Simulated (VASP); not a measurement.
Set up this calculation in VASP 6.6.1, as the native input.

```
Task                   : single point
Functional             : PBEsol
Potentials or basis    : VASP PAW PBE potentials, release 64 (Li_sv, H, F)
Cutoff                 : 520 eV
k mesh                 : 3 × 3 × 3
Occupations            : fermi-dirac, width 0.0388 eV
Spin                   : no spin polarisation
Dipole correction      : no
Further INCAR settings : LREAL = Auto; ALGO = Normal; EDIFF = 1e-07; NBANDS = 50
```

The structure of LiHF2 lies in POSCAR:

```
LiHF2
1.0
   -2.9437146457     -1.6995544431      4.3811961022
    2.9437146457     -1.6995544431      4.3811961022
    0.0000000000      3.3991088862      4.3811961022
Li H F
4 4 8
Direct
   -0.0165266534      0.0173641995      0.0109268212
    0.5089434072      0.4929737886     -0.0124800881
    0.4710696025      0.0448431672      0.4780340655
    0.0073524998      0.5351176493      0.5046724332
    0.4582721676      0.5077103835      0.5209874105
    0.0136687947     -0.0007398709      0.4945267910
    0.0119209745      0.4959763846      0.0097596795
    0.5207639911     -0.0325756481     -0.0059307698
    0.4082281181      0.4196514400      0.4118024542
    0.9132288734      0.9202645418      0.4268815530
    0.9242008684      0.4150210802      0.8987322017
    0.4155858452      0.8912121095      0.9285546229
    0.5833002231      0.5660920334      0.5903105147
    0.0980993743      0.0771200990      0.5777064225
    0.0860781716      0.5813343956      0.0915098646
    0.5868932701      0.0807521596      0.0722753418
```

This cell differs from its parent crystal: dynamics (nvt langevin) at 450 K, volume x 1.01, from the last frame before.

The input as run:

INCAR

```
  PREC = Accurate
  ENCUT = 520
  EDIFF = 1E-7
  ISMEAR = -1
  SIGMA = 0.0388
  LREAL = Auto
  LASPH = True
  NELM = 60
  ALGO = Normal
  ISIF = 2
  LWAVE = False
  LCHARG = False
  GGA = PS
  NBANDS = 50
```

KPOINTS

```
regular mesh
0
Gamma
  3 3 3
```

Potentials or basis: VASP PAW PBE potentials, release 64 (Li_sv, H, F).

Command:

```console
$ cat potpaw_PBE.64/Li_sv/POTCAR potpaw_PBE.64/H/POTCAR potpaw_PBE.64/F/POTCAR > POTCAR
$ mpirun -np 1 vasp_std > vasp.out
```

Results of the run:

| Quantity | Value |
| --- | --- |
| Largest force | 2.285 eV/Å |
| Band gap on the k mesh | 8.12 eV (least direct gap 8.12 eV) |

Caveat: the k points lie up to 0.44 Å⁻¹ apart; the atoms stand as in a frame of molecular dynamics; the PAW data sets were made with another functional, which shifts forces and pressure a little.

It took 3.2 min on 1 thread of Intel(R) Xeon(R) Platinum 8259CL CPU @ 2.50GHz (Skylake/Cascade Lake) (shared host), peak memory 0.27 GiB.
